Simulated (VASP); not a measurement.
# RaF2 in VASP: reference runs

Reference runs on RaF2: the cell as given and a disturbed copy.

Everything below comes from runs of VASP 6.6.1. Logs are shortened: lines on timing, memory, paths and dates and some standing lists are left out, and cuts for length are marked.

### 1 The cell of the first run

The structure is cubic, space group Fm-3m (No. 225). Conventional cell: a = 6.368 Å, b = 6.368 Å, c = 6.368 Å, α = 90.00°, β = 90.00°, γ = 90.00°. Ra (site symmetry m-3m) has 8 F at 2.76 Å within 3.6 Å. Within 3.6 Å of F (site symmetry -43m) lie 4 Ra at 2.76 Å and 6 F at 3.18 Å.

### 2 Single point, PBE

Input file INCAR:

```
ALGO     = Normal         # electronic algorithm
EDIFF    = 1E-7           # SCF threshold, eV
ENCUT    = 520            # plane-wave cutoff, eV
GGA      = PE             # functional
ISIF     = 2              # what is computed and relaxed
ISMEAR   = -1             # smearing method
LASPH    = True           # aspherical terms in the spheres
LCHARG   = False          # write CHGCAR
LREAL    = False          # projectors in reciprocal space
LWAVE    = False          # write WAVECAR
NBANDS   = 19             # bands
NELM     = 100            # most SCF steps
PREC     = Accurate       # precision mode
SIGMA    = 0.05           # smearing width, eV
```

Input file KPOINTS:

```
k-points
0
Gamma
  7 7 7
```

Input file POSCAR:

```
RaF2
1.0
    0.0000000000      3.1840000000      3.1840000000
    3.1840000000      0.0000000000      3.1840000000
    3.1840000000      3.1840000000      0.0000000000
Ra F
1 2
Direct
    0.0000000000      0.0000000000      0.0000000000
    0.7500000000      0.7500000000      0.7500000000
    0.2500000000      0.2500000000      0.2500000000
```

Potentials or basis: VASP PAW PBE potentials, release 64 (Ra_sv, F).

Started as:

```
cat potpaw_PBE.64/Ra_sv/POTCAR potpaw_PBE.64/F/POTCAR > POTCAR
mpirun -np 1 vasp_std > vasp.out
```

OUTCAR:

```text
EDIFF = 1E-7
   ENCUT = 520
   GGA = PE
   ISIF = 2
   ISMEAR = -1
   LASPH = True
   LREAL = False
   NELM = 100
   PREC = Accurate

 ion  position               nearest neighbor table
   1  0.000  0.000  0.000-   2 2.76   2 2.76   2 2.76   3 2.76   3 2.76   3 2.76   3 2.76   2 2.76

   2  0.750  0.750  0.750-   1 2.76   1 2.76   1 2.76   1 2.76
   3  0.250  0.250  0.250-   1 2.76   1 2.76   1 2.76   1 2.76

  LATTYP: Found a face centered cubic cell.
 ALAT       =     6.3680000000

  Lattice vectors:

 A1 = (   0.0000000000,   3.1840000000,   3.1840000000)
 A2 = (   3.1840000000,   0.0000000000,   3.1840000000)
 A3 = (   3.1840000000,   3.1840000000,   0.0000000000)

Analysis of symmetry for initial positions (statically):
=====================================================================
 Subroutine PRICEL returns:
 Original cell was already a primitive cell.

 Routine SETGRP: Setting up the symmetry group for a
 face centered cubic supercell.

 Subroutine GETGRP returns: Found 48 space group operations
 (whereof 48 operations were pure point group operations)
 out of a pool of 48 trial point group operations.

The static configuration has the point symmetry O_h .

Analysis of symmetry for dynamics (positions and initial velocities):
=====================================================================
 Subroutine PRICEL returns:
 Original cell was already a primitive cell.

 Routine SETGRP: Setting up the symmetry group for a
 face centered cubic supercell.

 Subroutine GETGRP returns: Found 48 space group operations
 (whereof 48 operations were pure point group operations)
 out of a pool of 48 trial point group operations.

The dynamic configuration has the point symmetry O_h .

 Subroutine INISYM returns: Found 48 space group operations
 (whereof 48 operations are pure point group operations),
 and found     1 'primitive' translations

----------------------------------------------------------------------------------------

                                     Primitive cell

  volume of cell :      64.5579

  direct lattice vectors                    reciprocal lattice vectors
     0.000000000  3.184000000  3.184000000    -0.157035176  0.157035176  0.157035176
     3.184000000  0.000000000  3.184000000     0.157035176 -0.157035176  0.157035176
     3.184000000  3.184000000  0.000000000     0.157035176  0.157035176 -0.157035176

  length of vectors
     4.502855983  4.502855983  4.502855983     0.271992903  0.271992903  0.271992903

  position of ions in fractional coordinates (direct lattice)
     0.000000000  0.000000000  0.000000000
     0.750000000  0.750000000  0.750000000
     0.250000000  0.250000000  0.250000000

  ion indices of the primitive-cell ions
   primitive index   ion index
                 1           1
                 2           2
                 3           3

----------------------------------------------------------------------------------------

 KPOINTS: k-points

Automatic generation of k-mesh.
 Grid dimensions read from file:
 generate k-points for:    7    7    7

 Generating k-lattice:

  Cartesian coordinates                     Fractional coordinates (reciprocal lattice)
    -0.022433597  0.022433597  0.022433597     0.142857143  0.000000000  0.000000000
     0.022433597 -0.022433597  0.022433597     0.000000000  0.142857143  0.000000000
     0.022433597  0.022433597 -0.022433597     0.000000000  0.000000000  0.142857143

  Length of vectors
     0.038856129  0.038856129  0.038856129

  Shift w.r.t. Gamma in fractional coordinates (k-lattice)
     0.000000000  0.000000000  0.000000000

 Subroutine IBZKPT returns following result:
 ===========================================

 Found     20 irreducible k-points:

 Following reciprocal coordinates:
            Coordinates               Weight
  0.000000  0.000000  0.000000      1.000000
  0.142857  0.000000  0.000000      8.000000
  0.285714  0.000000  0.000000      8.000000
  0.428571  0.000000  0.000000      8.000000
  0.142857  0.142857  0.000000      6.000000
  0.285714  0.142857  0.000000     24.000000
[... 12 lines left out ...]
 -0.428571  0.428571  0.142857     24.000000
 -0.285714  0.428571  0.142857     24.000000
   k-points           NKPTS =     20   k-points in BZ     NKDIM =     20   number of bands    NBANDS=     19
   number of dos      NEDOS =    301   number of ions     NIONS =      3
   total plane-waves  NPLWV =  46656
   dimension x,y,z NGX =    36 NGY =   36 NGZ =   36
   dimension x,y,z NGXF=    72 NGYF=   72 NGZF=   72
   ions per type =               1   2
   NGX,Y,Z   is equivalent  to a cutoff of  13.29, 13.29, 13.29 a.u.
   NGXF,Y,Z  is equivalent  to a cutoff of  26.58, 26.58, 26.58 a.u.
 SYSTEM =  unknown system
   PREC   = accura    normal or accurate (medium, high low for compatibility)
   ISTART =      0    job   : 0-new  1-cont  2-samecut
   ICHARG =      2    charge: 1-file 2-atom 10-const
   ISPIN  =      1    spin polarized calculation?
   LNONCOLLINEAR =      F non collinear calculations
   LSORBIT =      F    spin-orbit coupling
   LASPH  =      T    aspherical Exc in radial PAW
   ENCUT  =  520.0 eV  38.22 Ry    6.18 a.u.   8.37  8.37  8.37*2*pi/ulx,y,z
   NELM   =    100;   NELMIN=  2; NELMDL= -5     # of ELM steps
   EDIFF  = 0.1E-06   stopping-criterion for ELM
   LREAL  =      F    real-space projection
   EDIFFG = 0.1E-05   stopping-criterion for IOM
   NSW    =      0    number of steps for IOM
   IBRION =     -1    ionic relax: 0-MD 1-quasi-New 2-CG
   NFREE  =      0    steps in history (QN), initial steepest desc. (CG)
   ISIF   =      2    stress and relaxation
   ISYM   =      2    0-nonsym 1-usesym 2-fastsym
   POTIM  = 0.5000    time-step for ionic-motion
   TEBEG  =    0.0;   TEEND  =   0.0 temperature during run
   PSTRESS=    0.0 pullay stress
   NELECT =      24.0000    total number of electrons
   NUPDOWN=      -1.0000    fix difference up-down
   EMIN   =  10.00;   EMAX   =-10.00  energy-range for DOS
   EFERMI =   0.00;   METHOD = LEGACY
   ISMEAR =    -1;   SIGMA  =   0.05  broadening in eV -4-tet -1-fermi 0-gaus
   EFERMI_NEDOS =   21; number of points for ismear=-14 and -15
   IALGO  =     38    algorithm
   IMIX   =      4    mixing-type and parameters
     AMIX     =   0.40;   BMIX     =  1.00
     AMIX_MAG =   1.60;   BMIX_MAG =  1.00
  volume/ion in A,a.u.               =      21.52       145.22
  Fermi-wavevector in a.u.,A,eV,Ry     =   1.177142  2.224476 18.853093  1.385663
  Thomas-Fermi vector in A             =   2.313494
   LORBIT       =      0    0 simple, 1 ext, 2 COOP (PROOUT), +10 PAW based schemes
   GGA     = PE    functional components
   LHFCALC =     F    Hartree Fock is set to
   AEXX    =    0.0000 exact exchange contribution
   IVDW    =     0    specifies the selected vdW correction
   LEPSILON=     F    determine dielectric tensor
   LRPA    =     F    only Hartree local field effects (RPA)
 non-spin polarized calculation
  energy-cutoff  :      520.00
  volume of cell :       64.56
 maximum number of plane-waves:      1807
 NGX is ok and might be reduce to    36
   NGX = 17   NGY = 17   NGZ = 17

 number of electron      24.0000007 magnetization

 Free energy of the ion-electron system (eV)
  ---------------------------------------------------
  ext. energy  EPLUGINS =         0.00000000
  ---------------------------------------------------
  free energy    TOTEN  =       -16.32348973 eV

  energy without entropy =      -16.32348973  energy(sigma->0) =      -16.32348973

 E-fermi :   0.2476     XC(G=0):  -8.7640

 val. band max:       -1.0016748384   @ k =   0.4286   0.2857   0.1429
 cond. band min:       5.0735748410   @ k =   0.0000   0.0000   0.0000
 fundamental gap:      6.0752496794
 Fermi energy:         0.2476113431

 k-point     1 :       0.0000    0.0000    0.0000
  band No.  band energies     occupation
      1     -25.7886      2.00000
      2     -20.0449      2.00000
      3     -19.9854      2.00000
      4      -7.3452      2.00000
      5      -7.3452      2.00000
      6      -7.3452      2.00000
[... 11 lines left out ...]
     18      10.9337      0.00000
     19      11.9791      0.00000

 k-point     2 :       0.1429    0.0000    0.0000
  band No.  band energies     occupation
      1     -25.7690      2.00000
      2     -20.0700      2.00000
      3     -19.9995      2.00000
      4      -7.4160      2.00000
      5      -7.3895      2.00000
      6      -7.3895      2.00000
[... 11 lines left out ...]
     18      10.9703      0.00000
     19      11.5436      0.00000

 k-point     3 :       0.2857    0.0000    0.0000
  band No.  band energies     occupation
      1     -25.7247      2.00000
      2     -20.1252      2.00000
      3     -20.0365      2.00000
      4      -7.5570      2.00000
      5      -7.4842      2.00000
      6      -7.4842      2.00000
[... 11 lines left out ...]
     18      11.1211      0.00000
     19      11.2004      0.00000

 k-point     4 :       0.4286    0.0000    0.0000
  band No.  band energies     occupation
      1     -25.6884      2.00000
      2     -20.1695      2.00000
      3     -20.0675      2.00000
      4      -7.6556      2.00000
      5      -7.5559      2.00000
      6      -7.5559      2.00000
[... 11 lines left out ...]
     18      11.4247      0.00000
     19      12.1543      0.00000

 k-point     5 :       0.1429    0.1429    0.0000
  band No.  band energies     occupation
      1     -25.7626      2.00000
      2     -20.0799      2.00000
      3     -20.0031      2.00000
      4      -7.4574      2.00000
      5      -7.4574      2.00000
      6      -7.3315      2.00000
[... 11 lines left out ...]
     18      11.0498      0.00000
     19      12.0458      0.00000

 k-point     6 :       0.2857    0.1429    0.0000
  band No.  band energies     occupation
      1     -25.7265      2.00000
      2     -20.1240      2.00000
      3     -20.0338      2.00000
      4      -7.5808      2.00000
      5      -7.5640      2.00000
      6      -7.3699      2.00000
[... 11 lines left out ...]
     18      11.2470      0.00000
     19      11.5905      0.00000

 k-point     7 :       0.4286    0.1429    0.0000
  band No.  band energies     occupation
      1     -25.6872      2.00000
      2     -20.1634      2.00000
      3     -20.0756      2.00000
      4      -7.6794      2.00000
      5      -7.6286      2.00000
      6      -7.4735      2.00000
[... 11 lines left out ...]
     18      11.5757      0.00000
     19      12.0469      0.00000

 k-point     8 :      -0.4286    0.1429    0.0000
  band No.  band energies     occupation
      1     -25.6749      2.00000
      2     -20.1710      2.00000
      3     -20.0935      2.00000
      4      -7.6913      2.00000
      5      -7.6083      2.00000
      6      -7.5618      2.00000
[... 168 lines left out ...]
 k-point    16 :      -0.4286    0.4286    0.0000
  band No.  band energies     occupation
      1     -25.6476      2.00000
      2     -20.2210      2.00000
      3     -20.0966      2.00000
      4      -7.8621      2.00000
      5      -7.8465      2.00000
      6      -7.3079      2.00000
[... 11 lines left out ...]
     18      11.5401      0.00000
     19      12.3470      0.00000

 k-point    17 :       0.4286    0.2857    0.1429
  band No.  band energies     occupation
      1     -25.6927      2.00000
      2     -20.1574      2.00000
      3     -20.0699      2.00000
      4      -7.6930      2.00000
      5      -7.6455      2.00000
      6      -7.4087      2.00000
[... 11 lines left out ...]
     18      11.5879      0.00000
     19      11.8575      0.00000

 k-point    18 :      -0.4286    0.2857    0.1429
  band No.  band energies     occupation
      1     -25.6653      2.00000
      2     -20.1679      2.00000
      3     -20.1161      2.00000
      4      -7.7844      2.00000
      5      -7.6233      2.00000
      6      -7.5203      2.00000
[... 11 lines left out ...]
     18      11.6718      0.00000
     19      12.0050      0.00000

 k-point    19 :      -0.4286    0.4286    0.1429
  band No.  band energies     occupation
      1     -25.6531      2.00000
      2     -20.2009      2.00000
      3     -20.1065      2.00000
      4      -7.8701      2.00000
      5      -7.7485      2.00000
      6      -7.3747      2.00000
[... 11 lines left out ...]
     18      11.6979      0.00000
     19      12.2550      0.00000

 k-point    20 :      -0.2857    0.4286    0.1429
  band No.  band energies     occupation
      1     -25.6500      2.00000
      2     -20.1706      2.00000
      3     -20.1438      2.00000
      4      -7.8760      2.00000
      5      -7.6424      2.00000
      6      -7.5046      2.00000
[... 11 lines left out ...]
     18      11.6009      0.00000
     19      12.4871      0.00000

------------------------ aborting loop because EDIFF is reached ----------------------------------------

  FORCE on cell =-STRESS in cart. coord.  units (eV):
  Direction    XX          YY          ZZ          XY          YZ          ZX
  --------------------------------------------------------------------------------------
  -------------------------------------------------------------------------------------
  Total        0.7215355      0.7215355      0.7215355     -0.0000000      0.0000000      0.0000000
  in kB       17.9068462     17.9068462     17.9068462     -0.0000000      0.0000000      0.0000000
  external PRESSURE =      17.9068462 kB  Pullay stress =       0.0000000 kB

 VOLUME and BASIS-vectors are now :
 -----------------------------------------------------------------------------
  energy-cutoff  :      520.00
  volume of cell :       64.56
      direct lattice vectors                 reciprocal lattice vectors
     0.000000000  3.184000000  3.184000000    -0.157035176  0.157035176  0.157035176
     3.184000000  0.000000000  3.184000000     0.157035176 -0.157035176  0.157035176
     3.184000000  3.184000000  0.000000000     0.157035176  0.157035176 -0.157035176

 POSITION                                       TOTAL-FORCE (eV/Angst)
 -----------------------------------------------------------------------------------
      0.00000      0.00000      0.00000        -0.000000      0.000000     -0.000000
      4.77600      4.77600      4.77600         0.000000      0.000000      0.000000
      1.59200      1.59200      1.59200        -0.000000     -0.000000     -0.000000
 -----------------------------------------------------------------------------------
    total drift:                                0.000000      0.000000      0.000000

  FREE ENERGIE OF THE ION-ELECTRON SYSTEM (eV)
  ---------------------------------------------------
  free  energy   TOTEN  =       -16.3234897262 eV

  energy  without entropy=      -16.3234897262  energy(sigma->0) =      -16.32348973
```

It took 34 s on 1 thread of Intel Xeon Platinum 8488C (Sapphire Rapids), shared host; peak memory 0.21 GiB.

Results:

| Item | Value |
| --- | --- |
| Free energy | -16.3235 eV |
| Pressure | 1.8 GPa |
| Band gap on the k mesh | 6.08 eV (least direct gap 6.22 eV) |

Levels at points of the mesh, in eV from the valence-band top:
| k point | band 8 | band 9 | band 10 | band 11 | band 12 | band 13 | band 14 | band 15 | band 16 | band 17 |
| --- | --- | --- | --- | --- | --- | --- | --- | --- | --- | --- |
| (0.00, 0.00, 0.00) | -1.43 | -1.43 | -0.15 | -0.15 | -0.15 | 6.08 | 9.82 | 9.82 | 11.94 | 11.94 |

Caveat: spin-orbit coupling is left out, which moves the levels of the heavy elements; an odd mesh through Γ misses points on the zone boundary, where band edges can lie. A hybrid or GW would open this gap; PBE tends to underestimate it.

### 3 Single point, PBE (atoms moved at random)

Input file INCAR:

```
PREC = Accurate
ENCUT = 520
EDIFF = 1E-7
ISMEAR = -1
SIGMA = 0.05
LREAL = False
LASPH = True
NELM = 60
ALGO = Normal
ISIF = 2
LWAVE = False
LCHARG = True
GGA = PE
LELF = True
LVHAR = True
NBANDS = 19
```

Input file KPOINTS:

```
regular mesh
0
Gamma
  7 7 7
```

Input file POSCAR:

```
RaF2
1.0
    0.0000000000      3.1840000000      3.1840000000
    3.1840000000      0.0000000000      3.1840000000
    3.1840000000      3.1840000000      0.0000000000
Ra F
1 2
Direct
    0.0046730000     -0.0021590000     -0.0066960000
    0.7533340000      0.7483980000      0.7571700000
    0.2538410000      0.2484180000      0.2469390000
```

Potentials or basis: VASP PAW PBE potentials, release 64 (Ra_sv, F).

Started as:

```
cat potpaw_PBE.64/Ra_sv/POTCAR potpaw_PBE.64/F/POTCAR > POTCAR
mpirun -np 1 vasp_std > vasp.out
```

It took 4 min on 1 thread of Intel Xeon Platinum 8488C (Sapphire Rapids), shared host; peak memory 0.38 GiB.

The run converged. Its results:

```
Free energy            : -16.3191 eV
Pressure               : 1.8 GPa
Largest force          : 0.150 eV/Å
Band gap on the k mesh : 6.07 eV (least direct gap 6.19 eV)
```

Forces on the atoms (eV/Å):
```
Ra   0.103  0.084  0.005
F   -0.112 -0.100 -0.006
F    0.010  0.016  0.001
```

Stress tensor (GPa, compression positive):
```
1.83 0.02 0.22
0.02 1.83 0.23
0.22 0.23 1.84
```

Levels at points of the mesh, in eV from the valence-band top:
```
           k point  band 10  band 11  band 12  band 13  band 14  band 15
(0.00, 0.00, 0.00)    -0.18    -0.15    -0.12     6.07     9.82     9.82
```

Caveat: the cell differs from its parent crystal (atoms moved at random); spin-orbit coupling is left out, which moves the levels of the heavy elements.
